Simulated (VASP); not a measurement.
**HfN (rocksalt type): single point with LDA**

The system is HfN (rocksalt type).

```xyz
2
Lattice="0.0000 1.9253 1.9253 1.9253 0.0000 1.9253 1.9253 1.9253 0.0000" Properties=species:S:1:pos:R:3 pbc="T T T"
Hf    0.0000    0.0000    0.0000
N     1.9253    1.9253    1.9253
```

```json
{
 "Program": "VASP 6.6.1",
 "Task": "single point",
 "Functional": "LDA",
 "Potentials or basis": "VASP PAW LDA potentials, release 64 (Hf_pv, N)",
 "Cutoff": "600 eV",
 "k mesh": "15 × 15 × 15",
 "Occupations": "fermi-dirac, width 0.1 eV",
 "Spin": "no spin polarisation",
 "Dipole correction": "no",
 "Further INCAR settings": "ALGO = Normal; EDIFF = 1e-06; NBANDS = 14"
}
```

The pressure is 349.4 GPa and the band gap on the k mesh is zero (an odd number of electrons rules out a gap without spin polarisation).

Levels at points of the mesh, in eV from the Fermi level:
```csv
k point,band 5,band 6,band 7,band 8,band 9,band 10,band 11,band 12
"(0.00, 0.00, 0.00)",-3.16,-3.16,-3.16,-0.89,-0.89,-0.89,3.26,3.26
```

Run time: 21 s on 1 thread of Intel(R) Xeon(R) Processor (Emerald Rapids), with other jobs on the host, peak memory 0.16 GiB.

Caveat: the cell stands under pressure; spin-orbit coupling is left out, which moves the levels of the heavy elements; an odd number of electrons without spin polarisation forces a metal; a magnetic or distorted state may lie lower.
